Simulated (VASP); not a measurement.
# Pd (Fm-3m) in VASP: further runs

Pd is run at these levels: PBE; tasks: relaxation of cell and atoms, single point.

Everything below comes from runs of VASP 6.6.1. Logs are shortened: lines on timing, memory, paths and dates and some standing lists are left out, and cuts for length are marked.

## Step 1: The cell of the first run

Symmetry: Fm-3m, No. 225, cubic system. Conventional cell: a = 3.933 Å, b = 3.933 Å, c = 3.933 Å, α = 90.00°, β = 90.00°, γ = 90.00°. Within 3.7 Å of Pd (site symmetry m-3m) lie 12 Pd at 2.78 Å.

## Step 2: Relaxation of cell and atoms, PBE

Contents of INCAR:

```
SYSTEM = Pd
PREC = Accurate ; ENCUT = 500
EDIFF = 1E-7 ; ISMEAR = 0
SIGMA = 0.1 ; LREAL = .FALSE.
LASPH = .TRUE. ; NELM = 120
ALGO = Normal ; ISIF = 3
LWAVE = .FALSE. ; LCHARG = .FALSE.
GGA = PE ; IBRION = 2
NSW = 100 ; EDIFFG = -0.005
GGA_COMPAT = .FALSE. ; NELMIN = 4
```

Contents of KPOINTS:

```
Automatic mesh
0
G
  18 18 18
  0 0 0
```

Contents of POSCAR:

```
Pd
1.0
    0.0000000000      1.9665487557      1.9665487557
    1.9665487557      0.0000000000      1.9665487557
    1.9665487557      1.9665487557      0.0000000000
Pd
1
Direct
    0.0000000000      0.0000000000      0.0000000000
```

Potentials or basis: VASP PAW PBE potentials, release 64 (Pd).

Launch:

```console
$ cat potpaw_PBE.64/Pd/POTCAR > POTCAR
$ mpirun -np 1 vasp_std > vasp.out
```

OUTCAR:

```text
SYSTEM = Pd
   PREC = Accurate
   ENCUT = 500
   EDIFF = 1E-7
   ISMEAR = 0
   LREAL = .FALSE.
   LASPH = .TRUE.
   NELM = 120
   ISIF = 3
   GGA = PE
   IBRION = 2
   NSW = 100
   EDIFFG = -0.005
   NELMIN = 4

 ion  position               nearest neighbor table
   1  0.000  0.000  0.000-

  LATTYP: Found a face centered cubic cell.
 ALAT       =     3.9330975114

  Lattice vectors:

 A1 = (   0.0000000000,   1.9665487557,   1.9665487557)
 A2 = (   1.9665487557,   0.0000000000,   1.9665487557)
 A3 = (   1.9665487557,   1.9665487557,   0.0000000000)

Analysis of symmetry for initial positions (statically):
=====================================================================
 Subroutine PRICEL returns:
 Original cell was already a primitive cell.

 Routine SETGRP: Setting up the symmetry group for a
 face centered cubic supercell.

 Subroutine GETGRP returns: Found 48 space group operations
 (whereof 48 operations were pure point group operations)
 out of a pool of 48 trial point group operations.

The static configuration has the point symmetry O_h .

Analysis of symmetry for dynamics (positions and initial velocities):
=====================================================================
 Subroutine PRICEL returns:
 Original cell was already a primitive cell.

 Routine SETGRP: Setting up the symmetry group for a
 face centered cubic supercell.

 Subroutine GETGRP returns: Found 48 space group operations
 (whereof 48 operations were pure point group operations)
 out of a pool of 48 trial point group operations.

The dynamic configuration has the point symmetry O_h .

 Subroutine INISYM returns: Found 48 space group operations
 (whereof 48 operations are pure point group operations),
 and found     1 'primitive' translations

----------------------------------------------------------------------------------------

                                     Primitive cell

  volume of cell :      15.2105

  direct lattice vectors                    reciprocal lattice vectors
     0.000000000  1.966548756  1.966548756    -0.254252532  0.254252532  0.254252532
     1.966548756  0.000000000  1.966548756     0.254252532 -0.254252532  0.254252532
     1.966548756  1.966548756  0.000000000     0.254252532  0.254252532 -0.254252532

[... 89 lines left out ...]
   POTIM  = 0.5000    time-step for ionic-motion
   TEBEG  =    0.0;   TEEND  =   0.0 temperature during run
   PSTRESS=    0.0 pullay stress
   NELECT =      10.0000    total number of electrons
   NUPDOWN=      -1.0000    fix difference up-down
   EMIN   =  10.00;   EMAX   =-10.00  energy-range for DOS
   EFERMI =   0.00;   METHOD = LEGACY
   ISMEAR =     0;   SIGMA  =   0.10  broadening in eV -4-tet -1-fermi 0-gaus
   EFERMI_NEDOS =   21; number of points for ismear=-14 and -15
   IALGO  =     38    algorithm
   IMIX   =      4    mixing-type and parameters
     AMIX     =   0.40;   BMIX     =  1.00
     AMIX_MAG =   1.60;   BMIX_MAG =  1.00
  volume/ion in A,a.u.               =      15.21       102.65
  Fermi-wavevector in a.u.,A,eV,Ry     =   1.423509  2.690041 27.570532  2.026377
  Thomas-Fermi vector in A             =   2.544099
   LORBIT       =      0    0 simple, 1 ext, 2 COOP (PROOUT), +10 PAW based schemes
   GGA     = PE    functional components
   LHFCALC =     F    Hartree Fock is set to
   AEXX    =    0.0000 exact exchange contribution
   IVDW    =     0    specifies the selected vdW correction
   LEPSILON=     F    determine dielectric tensor
   LRPA    =     F    only Hartree local field effects (RPA)
 conjugate gradient relaxation of ions
 non-spin polarized calculation
 Gauss-broadening in eV      SIGMA  =   0.10
  energy-cutoff  :      500.00
  volume of cell :       15.21
 maximum number of plane-waves:       397
   NGX = 11   NGY = 11   NGZ = 11

--------------------------------------- Ionic step        1  -------------------------------------------

 number of electron      10.0000000 magnetization

 number of electron       9.9999994 magnetization

 Free energy of the ion-electron system (eV)
  ---------------------------------------------------
  ext. energy  EPLUGINS =         0.00000000
  ---------------------------------------------------
  free energy    TOTEN  =        -5.22566092 eV

  energy without entropy =       -5.21353623  energy(sigma->0) =       -5.21959857

------------------------ aborting loop because EDIFF is reached ----------------------------------------

  FORCE on cell =-STRESS in cart. coord.  units (eV):
  Direction    XX          YY          ZZ          XY          YZ          ZX
  --------------------------------------------------------------------------------------
  -------------------------------------------------------------------------------------
  Total        0.0889718      0.0889718      0.0889718      0.0000000     -0.0000000      0.0000000
  in kB        9.3717107      9.3717107      9.3717107      0.0000000     -0.0000000      0.0000000
  external PRESSURE =       9.3717107 kB  Pullay stress =       0.0000000 kB
[... 57 lines left out ...]
--------------------------------------- Ionic step        3  -------------------------------------------

 number of electron       9.9999995 magnetization

 Free energy of the ion-electron system (eV)
  ---------------------------------------------------
  ext. energy  EPLUGINS =         0.00000000
  ---------------------------------------------------
  free energy    TOTEN  =        -5.22589956 eV

  energy without entropy =       -5.21369221  energy(sigma->0) =       -5.21979588

 E-fermi :   9.1783     XC(G=0): -12.9605

 val. band max:        9.1769436280   @ k =  -0.4444   0.3889   0.1111
 cond. band min:       9.1843449472   @ k =  -0.3889   0.3889   0.0556
 fundamental gap:      0.0074013192
 Fermi energy:         9.1782701247

 k-point     1 :       0.0000    0.0000    0.0000
  band No.  band energies     occupation
      1       2.3211      2.00000
      2       6.5042      2.00000
      3       6.5042      2.00000
      4       6.5042      2.00000
      5       8.0220      2.00000
      6       8.0220      2.00000
      7      26.3528      0.00000
      8      30.9247      0.00000
      9      30.9247      0.00000
[... 265 lines left out ...]
 k-point    24 :      -0.2222    0.0556    0.0000
  band No.  band energies     occupation
      1       3.9941      2.00000
      2       6.2986      2.00000
      3       6.8132      2.00000
      4       6.8445      2.00000
      5       7.9135      2.00000
      6       8.4084      2.00000
      7      23.8115      0.00000
      8      27.2945      0.00000
      9      30.9588      0.00000

 [... further k-points ...]
[... 5 lines left out ...]
  --------------------------------------------------------------------------------------
  -------------------------------------------------------------------------------------
  Total       -0.0006353     -0.0006353     -0.0006353      0.0000000      0.0000000      0.0000000
  in kB       -0.0665593     -0.0665593     -0.0665593      0.0000000      0.0000000      0.0000000
  external PRESSURE =      -0.0665593 kB  Pullay stress =       0.0000000 kB
[... 16 lines left out ...]
  FREE ENERGIE OF THE ION-ELECTRON SYSTEM (eV)
  ---------------------------------------------------
  free  energy   TOTEN  =        -5.2258995572 eV

  energy  without entropy=       -5.2136922073  energy(sigma->0) =       -5.21979588

 reached required accuracy - stopping structural energy minimisation
```

CONTCAR:

```text
Pd
   1.00000000000000
     0.0000000000000000    1.9701117905302097    1.9701117905302097
     1.9701117905302097   -0.0000000000000000    1.9701117905302097
     1.9701117905302097    1.9701117905302097    0.0000000000000000
  Pd
     1
Direct
     0.0000000000000000    0.0000000000000000    0.0000000000000000

  0.00000000E+00  0.00000000E+00  0.00000000E+00
```

Wall time 27 s (1 thread of Intel Xeon (Emerald Rapids), shared host); peak memory 0.15 GiB.

What came out:

* Free energy: -5.2259 eV
* Relaxed volume: 15.29 Å³/atom
* Relaxed cell: a = 2.786 Å, b = 2.786 Å, c = 2.786 Å, α = 60.00°, β = 60.00°, γ = 60.00°
* Space group after relaxing (to 0.1 Å): Fm-3m (No. 225)
* Energy gained by relaxing: 0.2 meV/atom
* Ionic steps: 3
* Pressure after relaxing: 0.0 GPa
* Band gap on the k mesh: zero (bands 5 and 6 overlap by 1.49 eV)

Step by step:
```csv
step,energy change (eV),largest force (eV/Å),pressure (GPa),volume (Å³)
1,0.0000,0.0000,0.94,15.21
2,0.0002,0.0000,-1.21,15.41
3,-0.0002,0.0000,-0.01,15.29
```

Final structure:
```xyz
1
Lattice="0.0000 1.9701 1.9701 1.9701 0.0000 1.9701 1.9701 1.9701 0.0000" Properties=species:S:1:pos:R:3 pbc="T T T"
Pd    0.0000    0.0000    0.0000
```

Levels at points of the mesh, in eV from the Fermi level:
```
           k point  band 1  band 2  band 3  band 4  band 5  band 6  band 7  band 8  band 9
(0.00, 0.00, 0.00)   -6.86   -2.67   -2.67   -2.67   -1.16   -1.16   17.17   21.75   21.75
(0.50, 0.00, 0.00)   -5.01   -2.72   -2.72   -0.02   -0.02    1.10    7.04   16.52   20.76
(0.50, 0.50, 0.00)   -5.09   -4.82   -0.05    0.27    0.27    3.36   10.41   13.02   13.02
```

(Continued in part 2 of 2.)
